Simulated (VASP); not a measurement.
Wanted: the native input for a VASP 6.6.1 run.

```
Task                   : relaxation of cell and atoms
Functional             : PBE
Potentials or basis    : VASP PAW PBE potentials, release 64 (Cd, S)
Cutoff                 : 600 eV
k mesh                 : 4 × 4 × 1
Occupations            : gaussian, width 0.1 eV
Spin                   : no spin polarisation
Dipole correction      : no
Further INCAR settings : ALGO = Normal; EDIFF = 1e-07; IBRION = 2; EDIFFG = -0.025; NSW = 80; ISIF = 3
```

The structure of CdS lies in POSCAR:

```
CdS
1.0
   -3.5806439816      2.1213282480     -0.0000275222
   -3.5527498001     -2.0730289586     -0.0008990262
   -0.1117261948      0.0032394452     13.2881220502
Cd S
4 4
Direct
    0.7717028248      0.7915259459      0.3504273925
    0.7743859243      0.8195470650      0.8391976828
    0.1516153336      0.0541607979      0.0969945768
    0.0826271511      0.1405593572      0.5850170927
    0.1110490896      0.1176445704      0.4063110243
    0.1118095540      0.1293721353      0.8961388320
    0.7731367135      0.7733257779      0.1406470961
    0.8005431857      0.7507341270      0.6293193330
```

The input as run:

INCAR

```
SYSTEM = CdS
  PREC = Accurate
  ENCUT = 600
  EDIFF = 1E-7
  ISMEAR = 0
  SIGMA = 0.1
  LREAL = .FALSE.
  LASPH = .TRUE.
  NELM = 80
  ALGO = Normal
  ISIF = 3
  LWAVE = .FALSE.
  LCHARG = .FALSE.
  GGA = PE
  IBRION = 2
  NSW = 80
  EDIFFG = -0.025
```

KPOINTS

```
Automatic mesh
0
G
  4 4 1
  0 0 0
```

Potentials or basis: VASP PAW PBE potentials, release 64 (Cd, S).

Launch:

```sh
$ cat potpaw_PBE.64/Cd/POTCAR potpaw_PBE.64/S/POTCAR > POTCAR
$ mpirun -np 1 vasp_std > vasp.out
```

Results of the run:

- Relaxed volume: 26.19 Å³/atom
- Relaxed cell: a = 4.210 Å, b = 4.208 Å, c = 13.655 Å, α = 90.03°, β = 90.02°, γ = 59.99°
- Space group after relaxing (to 0.1 Å): P6_3mc (No. 186)
- Energy gained by relaxing: 122.8 meV/atom
- Ionic steps: 27
- Pressure after relaxing: 0.0 GPa
- Largest force after relaxing: 0.016 eV/Å
- Band gap on the k mesh: 1.10 eV

Caveat: the k points lie up to 0.46 Å⁻¹ apart in the final cell.

Run time: 44 min on 1 thread of Intel(R) Xeon(R) Platinum 8259CL CPU @ 2.50GHz (Skylake/Cascade Lake), on a shared host, peak memory 0.43 GiB.
